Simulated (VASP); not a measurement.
Here is a VASP 6.6.1 calculation.

Contents of POSCAR:

```
TiO2
1.0
    0.0000000000      2.3968272579      2.3968272579
    2.4052161533      0.0000000000      2.3968272579
    2.4052161533      2.3968272579      0.0000000000
Ti O
1 2
Direct
    0.0000000000      0.0000000000      0.0000000000
    0.2500000000      0.2500000000      0.2500000000
    0.7500000000      0.7500000000      0.7500000000
```

File INCAR.step1:

```
PREC = Accurate
ENCUT = 520
EDIFF = 1E-5
ISMEAR = 0
SIGMA = 0.01
LREAL = F
LASPH = T
NELM = 60
ALGO = Normal
ISIF = 2
LWAVE = T
LCHARG = F
NBANDS = 19
GGA = PE
KPAR = 4
```

INCAR.step2

```
PREC = Accurate
ENCUT = 520
EDIFF = 1E-6
ISMEAR = 0
SIGMA = 0.01
LREAL = F
LASPH = T
NELM = 60
ALGO = Normal
ISIF = 2
LWAVE = F
LCHARG = F
GGA = PE
LHFCALC = T
HFSCREEN = 0.2079
PRECFOCK = Normal
NBANDS = 19
ISTART = 1
KPAR = 4
```

KPOINTS

```
Automatic mesh
0
Gamma
  6 6 6
```

Potentials or basis: VASP PAW PBE potentials, release 64 (Ti_sv, O).

Command:

```console
$ cat potpaw_PBE.64/Ti_sv/POTCAR potpaw_PBE.64/O/POTCAR > POTCAR
$ cp INCAR.step1 INCAR
$ mpirun -np 4 vasp_std > vasp.out
$ cp INCAR.step2 INCAR
$ mpirun -np 4 vasp_std > vasp.out
```

Problem. What does it give for the pressure?

Solution. -3.9 GPa.

Problem. Predict the band gap on the k mesh.

Solution. 2.57 eV (least direct gap 3.30 eV).

Stress tensor (GPa, compression positive):
```
-5.31  0.00  0.00
 0.00 -3.23  0.00
 0.00  0.00 -3.23
```

Caveat: the cell differs from its parent crystal (uniaxial x strain +0.3%); the cell stands under tension; the structure was generated, so it needn't be the stable form of TiO2; the PAW data sets were made with another functional, which shifts forces and pressure a little. A k mesh can miss the band edges.

Run time: the HSE06 single point behind this (3 atoms in its input) took 33 min of wall time on 4 MPI ranks of virtual AMD Turin. The host was shared with other jobs.
